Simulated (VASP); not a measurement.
Runs of VASP 6.6.1 on KTaO3. The structure is that of space group R-3m (No. 166), or close to it. The cells are those of the table. 

```tsv
cell	gap on the mesh (eV)	pressure (GPa)
a = 4.194 Å, angles 105.7°, 5 atoms	none	(a)
a = 4.101 Å, angles 75.7°, 5 atoms	(b)	0.9
a = 3.994 Å, angles 87.0°, 5 atoms	2.42	1.1
a = 4.477 Å, angles 60.0°, 5 atoms	none	12.1
a = 4.352 Å, angles 109.5°, 5 atoms	none	(c)
a = 3.993 Å, angles 92.7°, 5 atoms	2.34	1.1
a = 4.019 Å, angles 82.7°, 5 atoms	1.93	0.8
a = 4.266 Å, angles 67.3°, 5 atoms	none	4.8
```

Alike in all rows: task single point; level r2SCAN; potentials or basis VASP PAW PBE potentials, release 64 (K_sv, Ta_pv, O); no spin polarisation; k mesh 6 × 6 × 6; cutoff (eV) 520; smearing gaussian 0.05 eV.

Problem. Fill in the values left out.

Solution. (a) 0.6; (b) 0.73; (c) 7.0.

Caveats: the PAW data sets were made with another functional, which shifts forces and pressure a little; spin-orbit coupling is left out, which moves the levels of the heavy elements; the cell stands under pressure (at least some runs).

A k mesh can miss the band edges, and the runs leave out spin-orbit coupling on Ta.

A gap of «none» marks levels without a gap at the run's occupations.

Time and hardware: 8 timed runs behind this (r2SCAN single point; inputs of 5 atoms) took 68 to 98 s of wall time each (median 85 s), on one MPI rank of Intel Xeon 6975P-C (Granite Rapids). Launch command: `mpirun -np 1 vasp_std > vasp.out`. The hosts were shared, so the times are rough.
